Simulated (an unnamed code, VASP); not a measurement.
# SiGe2: VASP beside the unnamed code

```
CELL_PARAMETERS angstrom
5.72928 0.00000 0.00000
0.00000 5.72928 0.00000
0.00000 0.00000 5.72928
ATOMIC_POSITIONS crystal
Ge 0.39047 0.39047 0.39047
Ge 0.10953 0.60953 0.89047
Ge 0.89047 0.10953 0.60953
Ge 0.60953 0.89047 0.10953
Ge 0.60953 0.60953 0.60953
Ge 0.89047 0.39047 0.10953
Ge 0.10953 0.89047 0.39047
Ge 0.39047 0.10953 0.89047
Si 0.00000 0.00000 0.00000
Si 0.50000 0.00000 0.50000
Si 0.50000 0.50000 0.00000
Si 0.00000 0.50000 0.50000
```

Alike in both runs: task single point; functional r2SCAN; k mesh 6 × 6 × 6; no spin polarisation.

```csv
,VASP,unnamed code
version,VASP 6.6.1,unnamed code
potentials or method,"VASP PAW PBE potentials, release 64 (Ge_d, Si)",PAW plane waves
plane-wave cutoff (eV),520,500
occupations,"fermi-dirac, width 0.1 eV",fermi-dirac
valence electrons in the cell,128,128
```

The unnamed code gave:

* pressure (GPa): 27.5
* rms of the force components (eV/Å): 1.455

Problem. Estimate VASP's values.

Solution. Pressure (GPa): 27.5; rms of the force components (eV/Å): 1.474.

VASP's potentials were made for PBE, not for r2SCAN. Atom by atom the forces differ by 0.019 eV/Å (rms over components).
